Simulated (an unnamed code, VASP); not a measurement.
## Al in VASP and in the unnamed code

```xyz
5
Lattice="2.8165 0.0000 0.0000 0.0000 3.9832 0.0000 0.0000 0.0000 21.6331" Properties=species:S:1:pos:R:3 pbc="T T T"
Al    0.0000    0.0000    8.0778
Al    1.4083    1.9916    9.4083
Al    0.0000    0.0000   10.8165
Al    1.4083    1.9916   12.2248
Al    0.0000    0.0000   13.5553
```

Alike in both runs: functional LDA; k mesh 14 × 10 × 1; occupations fermi-dirac, width 0.08 eV; no spin polarisation.

The unnamed code relaxed the structure, and its values are those at the end. VASP's run is a single point on that final structure, the one shown.

```csv
,VASP,unnamed code
version,VASP 6.6.1,unnamed code
potentials or method,"VASP PAW LDA potentials, release 64 (Al), cutoff 520 eV","all-electron LAPW, scalar-relativistic"
```

```tsv
	VASP	unnamed code	unnamed code less VASP
rms of the force components (eV/Å)	0.003	0.001	-0.0024
```

LDA's correlation is that of Perdew and Zunger in VASP and of Perdew and Wang (1992) in the unnamed code. The unnamed code ran all-electron here, and VASP with PAW potentials.

Time and hardware:

|  | VASP | unnamed code |
| --- | --- | --- |
| wall time | not given | 24 s |
| run on | 1 core | 2 threads |
| processor | AMD EPYC 9R45 (Zen 5) | Intel Xeon 6975P-C (Granite Rapids) |
| launch command | `mpirun -np 1 vasp_std > vasp.out` | `dft run input.yaml --threads 2 --pin off --max-ram 4096MiB --backend cpu --events-out ev --progress --plain --runs-dir out` |

Each time is that of a single run on a host shared with other jobs, which can slow it. The unnamed code's time covers its whole relaxation, of 2 steps. The unnamed code was a development build. These times show the scale of the cost.
